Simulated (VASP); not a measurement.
A run of VASP 6.6.1 is set up as follows.

Contents of INCAR:

```
SYSTEM = PbF2
PREC = Accurate ; ENCUT = 520
EDIFF = 1E-7 ; ISMEAR = 0
SIGMA = 0.05 ; LREAL = .False.
LASPH = .True. ; NELM = 60
ALGO = Normal ; ISIF = 2
LWAVE = .False. ; LCHARG = .True.
LDIPOL = .True. ; IDIPOL = 3
DIPOL = 0.5 0.5 0.500 ; GGA = PE
LELF = .True. ; LVHAR = .True.
LVACPOTAV = .True. ; NBANDS = 52
```

KPOINTS

```
Automatic mesh
0
Gamma
  9 9 1
  0 0 0
```

The input POSCAR:

```
PbF2
1.0
    4.2427419478      0.0000000000      0.0000000000
   -2.1213709739      3.6743223085      0.0000000000
    0.0000000000      0.0000000000     23.6604607353
F Pb
6 3
Direct
    0.0000000000      0.0000000000      0.3169845289
    0.3333333333      0.6666666667      0.3901907173
    0.6666666667      0.3333333333      0.4633969058
    0.0000000000      0.0000000000      0.5366030942
    0.3333333333      0.6666666667      0.6098092827
    0.6666666667      0.3333333333      0.6830154711
    0.6666666667      0.3333333333      0.3535876231
    0.3333333333      0.6666666667      0.5000000000
    0.0000000000      0.0000000000      0.6464123769
```

Potentials or basis: VASP PAW PBE potentials, release 64 (F, Pb_d).

Command:

```bash
$ cat potpaw_PBE.64/F/POTCAR potpaw_PBE.64/Pb_d/POTCAR > POTCAR
$ mpirun -np 1 vasp_std > vasp.out
```

Q: Predict the largest force.

A: 0.285 eV/Å.

Q: Estimate the band gap on the k mesh.

A: 4.27 eV (least direct gap 4.36 eV).

Forces on the atoms (eV/Å):
```
F    0.000  0.000  0.285
F    0.000  0.000  0.174
F    0.000  0.000 -0.172
F    0.000  0.000  0.172
F    0.000  0.000 -0.174
F    0.000  0.000 -0.285
Pb   0.000  0.000 -0.246
Pb   0.000  0.000  0.000
Pb   0.000  0.000  0.246
```

Caveat: spin-orbit coupling is left out, which moves the levels of the heavy elements.

The PBE single point behind this (9 atoms in its input) took 12 min of wall time on one MPI rank of Intel Xeon 8259CL. The host was shared, so the time is rough.
